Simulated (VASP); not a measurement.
Zn2Co:

```xyz
3
Lattice="0.0000 2.6536 2.6536 2.6536 0.0000 2.6536 2.6536 2.6536 0.0000" Properties=species:S:1:pos:R:3 pbc="T T T"
Zn    1.3268    1.3268    1.3268
Zn    3.9805    3.9805    3.9805
Co    0.0000    0.0000    0.0000
```

```yaml
Program: VASP 6.6.1
Task: relaxation of cell and atoms
Functional: r2SCAN
Potentials_or_basis: VASP PAW PBE potentials, release 64 (Zn, Co)
Cutoff: 600 eV
k_mesh: 6 × 6 × 6
Occupations: gaussian, width 0.1 eV
Spin: no spin polarisation
```

At the start: pressure 23.8 GPa; volume 12.46 Å³/atom.

Problem. Where does the relaxation end?

Solution. Over 3 steps the energy falls by 127.8 meV/atom and the volume is 14.45 Å³/atom (+16.0 %); space group Fm-3m (No. 225, to 0.1 Å) before and after.

The path:
```
step  energy change (eV)  largest force (eV/Å)  pressure (GPa)  volume (Å³)
   1              0.0000                0.0000           23.80        37.37
   2             -0.2235                0.0000           -9.19        48.30
   3             -0.3834                0.0000            0.12        43.36
```

Final structure:
```yaml
crystal:
  lattice:
    - [0.00000, 2.78840, 2.78840]
    - [2.78840, 0.00000, 2.78840]
    - [2.78840, 2.78840, 0.00000]
  atoms:
    - { symbol: Zn, position: [0.25000, 0.25000, 0.25000] }
    - { symbol: Zn, position: [0.75000, 0.75000, 0.75000] }
    - { symbol: Co, position: [0.00000, 0.00000, 0.00000] }
```

Caveat: the volume moved by over 15 % at a fixed basis, so the end points are rough; the PAW data sets were made with another functional, which shifts forces and pressure a little; the run has no spin polarisation.

Cost: the r2SCAN cell relaxation behind this (3 atoms in its input) needed 2.7 min (wall time) on one MPI rank of Intel Xeon Platinum 8488C (Sapphire Rapids). The command was `mpirun -np 1 vasp_std > vasp.out`. The host was shared with other jobs.
